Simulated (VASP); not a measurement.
A run of VASP 6.6.1 is set up as follows.

Contents of INCAR:

```
SYSTEM = MgSe
ALGO = Normal
EDIFF = 1E-6
ENCUT = 600
GGA = PS
GGA_COMPAT = .False.
ISIF = 2
ISMEAR = 0
LASPH = .True.
LCHARG = .False.
LREAL = .False.
LWAVE = .False.
NBANDS = 16
NELM = 120
PREC = Accurate
SIGMA = 0.1
```

KPOINTS

```
k-points
0
Gamma
  4 4 4
  0 0 0
```

Contents of POSCAR:

```
MgSe
1.0
    4.1056843466      0.0000000000      0.0000000000
    0.0000000000      5.8063145105      0.0000000000
    0.0000000000      0.0000000000      4.2733390085
Mg Se
2 2
Direct
    0.0000000000      0.0000000000      0.0000000000
    0.5000000000      0.5000000000      0.4999899000
    0.5000000000      0.2500000000      0.0000000000
    0.0000000000      0.7500000000      0.4999899000
```

Potentials or basis: VASP PAW PBE potentials, release 64 (Mg, Se).

Launch:

```bash
$ cat potpaw_PBE.64/Mg/POTCAR potpaw_PBE.64/Se/POTCAR > POTCAR
$ mpirun -np 1 vasp_std > vasp.out
```

(1) Predict the pressure.

(2) Predict the largest force.

(3) Predict the band gap on the k mesh.

Results:

(1) 1.5 GPa.

(2) 0.265 eV/Å.

(3) 2.57 eV.

Caveat: the PAW data sets were made with another functional, which shifts forces and pressure a little.

Timing: the PBEsol single point behind this (4 atoms in its input) took 86 s of wall time on one MPI rank of AMD EPYC 7R13. The host was shared with other jobs.
